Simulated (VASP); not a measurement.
# GaO4 (I4/mmm) in VASP: single point with PBE

Aim: the single point of GaO4 with PBE.

Everything below comes from runs of VASP 6.6.1. Logs are shortened: lines on timing, memory, paths and dates and some standing lists are left out, and cuts for length are marked.

### 1 The cell of the first run

Symmetry: I4/mmm, No. 139, tetragonal system. The conventional cell has a = 3.828 Å, b = 3.828 Å, c = 7.013 Å, α = 90.00°, β = 90.00°, γ = 90.00°. Ga (site symmetry 4/mmm) has 6 O at 1.77 to 1.91 Å within 2.3 Å. Within 2.3 Å of O (site symmetry 4mm) lie 1 Ga at 1.77 Å. O (site symmetry mmm) has 2 Ga at 1.91 Å and 12 O at 2.59 to 2.71 Å within 2.8 Å.

The cell was generated, and may not be a known phase.

### 2 Single point, PBE

Input file INCAR:

```
PREC = Accurate
ENCUT = 600
EDIFF = 1E-6
ISMEAR = 0
SIGMA = 0.1
LREAL = F
LASPH = T
NELM = 120
ALGO = Normal
ISIF = 2
LWAVE = F
LCHARG = F
GGA = PE
NBANDS = 26
GGA_COMPAT = F
```

Input file KPOINTS:

```
Automatic mesh
0
Gamma
  6 6 6
```

Input file POSCAR:

```
GaO4
1.0
   -1.9140150500      1.9140150500      3.5066266800
    1.9140150500     -1.9140150500      3.5066266800
    1.9140150500      1.9140150500     -3.5066266800
Ga O
1 4
Direct
    0.0000000000      0.0000000000      0.0000000000
    0.7481527900      0.7481527900      0.0000000000
    0.5000000000      0.0000000000      0.5000000000
    0.0000000000      0.5000000000      0.5000000000
    0.2518472100      0.2518472100      0.0000000000
```

Potentials or basis: VASP PAW PBE potentials, release 64 (Ga_d, O).

Started as:

```bash
cat potpaw_PBE.64/Ga_d/POTCAR potpaw_PBE.64/O/POTCAR > POTCAR
mpirun -np 1 vasp_std > vasp.out
```

OUTCAR:

```text
PREC = Accurate
   ENCUT = 600
   EDIFF = 1E-6
   ISMEAR = 0
   LREAL = F
   LASPH = T
   NELM = 120
   ISIF = 2
   GGA = PE

 ion  position               nearest neighbor table
   1  0.000  0.000  0.000-   2 1.77   5 1.77   4 1.91   3 1.91   4 1.91   3 1.91
   2  0.748  0.748  0.000-   1 1.77
   3  0.500  0.000  0.500-   1 1.91   1 1.91
   4  0.000  0.500  0.500-   1 1.91   1 1.91
   5  0.252  0.252  0.000-   1 1.77

  LATTYP: Found a body centered tetragonal cell.
 ALAT       =     3.8280301000
 C/A-ratio  =     1.8320789484

  Lattice vectors:

 A1 = (  -1.9140150500,   1.9140150500,   3.5066266800)
 A2 = (   1.9140150500,  -1.9140150500,   3.5066266800)
 A3 = (   1.9140150500,   1.9140150500,  -3.5066266800)

Analysis of symmetry for initial positions (statically):
=====================================================================
 Subroutine PRICEL returns:
 Original cell was already a primitive cell.

 Routine SETGRP: Setting up the symmetry group for a
 body centered tetragonal supercell.

 Subroutine GETGRP returns: Found 16 space group operations
 (whereof 16 operations were pure point group operations)
 out of a pool of 16 trial point group operations.

The static configuration has the point symmetry D_4h.

Analysis of symmetry for dynamics (positions and initial velocities):
=====================================================================
 Subroutine PRICEL returns:
 Original cell was already a primitive cell.

 Routine SETGRP: Setting up the symmetry group for a
 body centered tetragonal supercell.

 Subroutine GETGRP returns: Found 16 space group operations
 (whereof 16 operations were pure point group operations)
 out of a pool of 16 trial point group operations.

The dynamic configuration has the point symmetry D_4h.

 Subroutine INISYM returns: Found 16 space group operations
 (whereof 16 operations are pure point group operations),
 and found     1 'primitive' translations

----------------------------------------------------------------------------------------

                                     Primitive cell

  volume of cell :      51.3855

  direct lattice vectors                    reciprocal lattice vectors
    -1.914015050  1.914015050  3.506626680     0.000000000  0.261230966  0.142587177
     1.914015050 -1.914015050  3.506626680     0.261230966  0.000000000  0.142587177
     1.914015050  1.914015050 -3.506626680     0.261230966  0.261230966  0.000000000

  length of vectors
     4.429823687  4.429823687  4.429823687     0.297611694  0.297611694  0.369436375

  position of ions in fractional coordinates (direct lattice)
     0.000000000  0.000000000  0.000000000
     0.748152790  0.748152790  0.000000000
     0.500000000  0.000000000  0.500000000
     0.000000000  0.500000000  0.500000000
     0.251847210  0.251847210  0.000000000

  ion indices of the primitive-cell ions
   primitive index   ion index
                 1           1
                 2           2
                 3           3
                 4           4
                 5           5

----------------------------------------------------------------------------------------

 KPOINTS: Automatic mesh

Automatic generation of k-mesh.
 Grid dimensions read from file:
 generate k-points for:    6    6    6

 Generating k-lattice:

  Cartesian coordinates                     Fractional coordinates (reciprocal lattice)
     0.000000000  0.043538494  0.023764530     0.166666667  0.000000000  0.000000000
     0.043538494  0.000000000  0.023764530     0.000000000  0.166666667  0.000000000
     0.043538494  0.043538494  0.000000000     0.000000000  0.000000000  0.166666667

  Length of vectors
     0.049601949  0.049601949  0.061572729

  Shift w.r.t. Gamma in fractional coordinates (k-lattice)
     0.000000000  0.000000000  0.000000000

 Subroutine IBZKPT returns following result:
 ===========================================

 Found     30 irreducible k-points:

 Following reciprocal coordinates:
            Coordinates               Weight
  0.000000  0.000000  0.000000      1.000000
  0.166667  0.000000 -0.000000      8.000000
  0.333333  0.000000  0.000000      8.000000
  0.500000  0.000000  0.000000      4.000000
  0.166667  0.166667 -0.000000      8.000000
  0.333333  0.166667 -0.000000     16.000000
[... 16 lines left out ...]
 -0.333333 -0.333333  0.166667      8.000000
 -0.166667 -0.333333  0.166667      8.000000
 [... further k-points ...]
   k-points           NKPTS =     30   k-points in BZ     NKDIM =     30   number of bands    NBANDS=     26
   number of dos      NEDOS =    301   number of ions     NIONS =      5
   total plane-waves  NPLWV =  46656
   dimension x,y,z NGX =    36 NGY =   36 NGZ =   36
   dimension x,y,z NGXF=    72 NGYF=   72 NGZF=   72
   ions per type =               1   4
   NGX,Y,Z   is equivalent  to a cutoff of  13.51, 13.51, 13.51 a.u.
   NGXF,Y,Z  is equivalent  to a cutoff of  27.02, 27.02, 27.02 a.u.
 SYSTEM =  unknown system
   PREC   = accura    normal or accurate (medium, high low for compatibility)
   ISTART =      0    job   : 0-new  1-cont  2-samecut
   ICHARG =      2    charge: 1-file 2-atom 10-const
   ISPIN  =      1    spin polarized calculation?
   LNONCOLLINEAR =      F non collinear calculations
   LSORBIT =      F    spin-orbit coupling
   LASPH  =      T    aspherical Exc in radial PAW
   ENCUT  =  600.0 eV  44.10 Ry    6.64 a.u.   8.85  8.85  8.85*2*pi/ulx,y,z
   NELM   =    120;   NELMIN=  2; NELMDL= -5     # of ELM steps
   EDIFF  = 0.1E-05   stopping-criterion for ELM
   LREAL  =      F    real-space projection
   EDIFFG = 0.1E-04   stopping-criterion for IOM
   NSW    =      0    number of steps for IOM
   IBRION =     -1    ionic relax: 0-MD 1-quasi-New 2-CG
   NFREE  =      0    steps in history (QN), initial steepest desc. (CG)
   ISIF   =      2    stress and relaxation
   ISYM   =      2    0-nonsym 1-usesym 2-fastsym
   POTIM  = 0.5000    time-step for ionic-motion
   TEBEG  =    0.0;   TEEND  =   0.0 temperature during run
   PSTRESS=    0.0 pullay stress
   NELECT =      37.0000    total number of electrons
   NUPDOWN=      -1.0000    fix difference up-down
   EMIN   =  10.00;   EMAX   =-10.00  energy-range for DOS
   EFERMI =   0.00;   METHOD = LEGACY
   ISMEAR =     0;   SIGMA  =   0.10  broadening in eV -4-tet -1-fermi 0-gaus
   EFERMI_NEDOS =   21; number of points for ismear=-14 and -15
   IALGO  =     38    algorithm
   IMIX   =      4    mixing-type and parameters
     AMIX     =   0.40;   BMIX     =  1.00
     AMIX_MAG =   1.60;   BMIX_MAG =  1.00
  volume/ion in A,a.u.               =      10.28        69.35
  Fermi-wavevector in a.u.,A,eV,Ry     =   1.467333  2.772857 29.294241  2.153066
  Thomas-Fermi vector in A             =   2.582963
   LORBIT       =      0    0 simple, 1 ext, 2 COOP (PROOUT), +10 PAW based schemes
   GGA     = PE    functional components
   LHFCALC =     F    Hartree Fock is set to
   AEXX    =    0.0000 exact exchange contribution
   IVDW    =     0    specifies the selected vdW correction
   LEPSILON=     F    determine dielectric tensor
   LRPA    =     F    only Hartree local field effects (RPA)
 non-spin polarized calculation
 Gauss-broadening in eV      SIGMA  =   0.10
  energy-cutoff  :      600.00
  volume of cell :       51.39
 maximum number of plane-waves:      1734
   NGX = 17   NGY = 17   NGZ = 17

 number of electron      37.0000008 magnetization

 Free energy of the ion-electron system (eV)
  ---------------------------------------------------
  ext. energy  EPLUGINS =         0.00000000
  ---------------------------------------------------
  free energy    TOTEN  =       -18.92625985 eV

  energy without entropy =      -18.87793798  energy(sigma->0) =      -18.90209891

 E-fermi :   1.0773     XC(G=0): -11.0881

 val. band max:        1.0680616483   @ k =   0.5000   0.5000   0.5000
 cond. band min:       1.0802254577   @ k =   0.5000   0.5000  -0.0000
 fundamental gap:      0.0121638094
 Fermi energy:         1.0773376890

 k-point     1 :       0.0000    0.0000    0.0000
  band No.  band energies     occupation
      1     -17.8650      2.00000
      2     -15.7268      2.00000
      3     -15.6050      2.00000
      4     -15.1208      2.00000
      5     -11.1132      2.00000
      6     -11.1132      2.00000
[... 18 lines left out ...]
     25      17.1622      0.00000
     26      17.2633      0.00000

 k-point     2 :       0.1667    0.0000   -0.0000
  band No.  band energies     occupation
      1     -17.6867      2.00000
      2     -15.7388      2.00000
      3     -15.6217      2.00000
      4     -15.1994      2.00000
      5     -11.1228      2.00000
      6     -11.1093      2.00000
[... 18 lines left out ...]
     25      16.7272      0.00000
     26      17.2082      0.00000

 k-point     3 :       0.3333    0.0000    0.0000
  band No.  band energies     occupation
      1     -17.2144      2.00000
      2     -15.8524      2.00000
      3     -15.7427      2.00000
      4     -15.2814      2.00000
      5     -11.1499      2.00000
      6     -11.1019      2.00000
[... 18 lines left out ...]
     25      16.5388      0.00000
     26      17.0455      0.00000

 k-point     4 :       0.5000    0.0000    0.0000
  band No.  band energies     occupation
      1     -16.7959      2.00000
      2     -16.1501      2.00000
      3     -15.8036      2.00000
      4     -15.2542      2.00000
      5     -11.3441      2.00000
      6     -11.1445      2.00000
[... 18 lines left out ...]
     25      16.5075      0.00000
     26      17.0478      0.00000
[... 496 lines left out ...]
      1     -16.8357      2.00000
      2     -16.0664      2.00000
      3     -15.8383      2.00000
      4     -15.4389      2.00000
      5     -11.1463      2.00000
      6     -11.0949      2.00000
[... 18 lines left out ...]
     25      16.7378      0.00000
     26      17.2416      0.00000

 k-point    23 :      -0.3333   -0.3333    0.1667
  band No.  band energies     occupation
      1     -16.9934      2.00000
      2     -15.9477      2.00000
      3     -15.7630      2.00000
      4     -15.6135      2.00000
      5     -11.1104      2.00000
      6     -11.1036      2.00000
[... 18 lines left out ...]
     25      16.3208      0.00000
     26      17.3553      0.00000

 k-point    24 :      -0.1667   -0.3333    0.1667
  band No.  band energies     occupation
      1     -17.3639      2.00000
      2     -15.8473      2.00000
      3     -15.7636      2.00000
      4     -15.3860      2.00000
      5     -11.1137      2.00000
      6     -11.0989      2.00000
[... 18 lines left out ...]
     25      16.8417      0.00000
     26      16.9900      0.00000

 [... further k-points ...]

------------------------ aborting loop because EDIFF is reached ----------------------------------------

  FORCE on cell =-STRESS in cart. coord.  units (eV):
  Direction    XX          YY          ZZ          XY          YZ          ZX
  --------------------------------------------------------------------------------------
  -------------------------------------------------------------------------------------
  Total        2.5243082      2.5243082      8.6051851      0.0000000      0.0000000      0.0000000
  in kB       78.7068869     78.7068869    268.3061187      0.0000000      0.0000000      0.0000000
  external PRESSURE =     141.9066308 kB  Pullay stress =       0.0000000 kB

 VOLUME and BASIS-vectors are now :
 -----------------------------------------------------------------------------
  energy-cutoff  :      600.00
  volume of cell :       51.39
      direct lattice vectors                 reciprocal lattice vectors
    -1.914015050  1.914015050  3.506626680     0.000000000  0.261230966  0.142587177
     1.914015050 -1.914015050  3.506626680     0.261230966  0.000000000  0.142587177
     1.914015050  1.914015050 -3.506626680     0.261230966  0.261230966  0.000000000

 POSITION                                       TOTAL-FORCE (eV/Angst)
 -----------------------------------------------------------------------------------
      0.00000      0.00000      0.00000        -0.000000     -0.000000      0.000000
      0.00000      0.00000      5.24699         0.000000      0.000000     -3.298061
      0.00000      1.91402      0.00000        -0.000000     -0.000000      0.000000
      1.91402      0.00000      0.00000        -0.000000     -0.000000      0.000000
      0.00000      0.00000      1.76627        -0.000000     -0.000000      3.298061
 -----------------------------------------------------------------------------------
    total drift:                               -0.000000     -0.000000     -0.000000

  FREE ENERGIE OF THE ION-ELECTRON SYSTEM (eV)
  ---------------------------------------------------
  free  energy   TOTEN  =       -18.9262598501 eV

  energy  without entropy=      -18.8779379759  energy(sigma->0) =      -18.90209891
```

Run time: 80 s. Hardware: 1 thread of Intel Xeon 8481C, shared host; peak memory 0.22 GiB.

Results:

- Free energy: -18.9263 eV
- Pressure: 14.2 GPa
- Largest force: 3.298 eV/Å
- Band gap on the k mesh: zero (an odd number of electrons rules out a gap without spin polarisation)

Forces in eV/Å, atoms in the order of the input:
```
Ga   0.000  0.000  0.000
O    0.000  0.000 -3.298
O    0.000  0.000  0.000
O    0.000  0.000  0.000
O    0.000  0.000  3.298
```

Levels at points of the mesh, in eV from the Fermi level:
```
           k point  band 16  band 17  band 18  band 19  band 20  band 21  band 22  band 23
(0.00, 0.00, 0.00)    -1.16    -1.15    -1.15     0.40     0.55     0.55     7.38    12.99
(0.50, 0.00, 0.00)    -0.64    -0.47    -0.22    -0.11     0.06     0.28    10.34    13.10
(0.50, 0.50, 0.00)    -0.44     0.00     0.25     0.25     0.46     0.61    11.41    12.43
(0.50, 0.50, 0.50)    -1.25    -0.66    -0.20    -0.20    -0.01    -0.01     8.06    14.03
```

Caveat: the stress differs along the axes, from 8 to 27 GPa; an odd number of electrons without spin polarisation forces a metal; a magnetic or distorted state may lie lower.
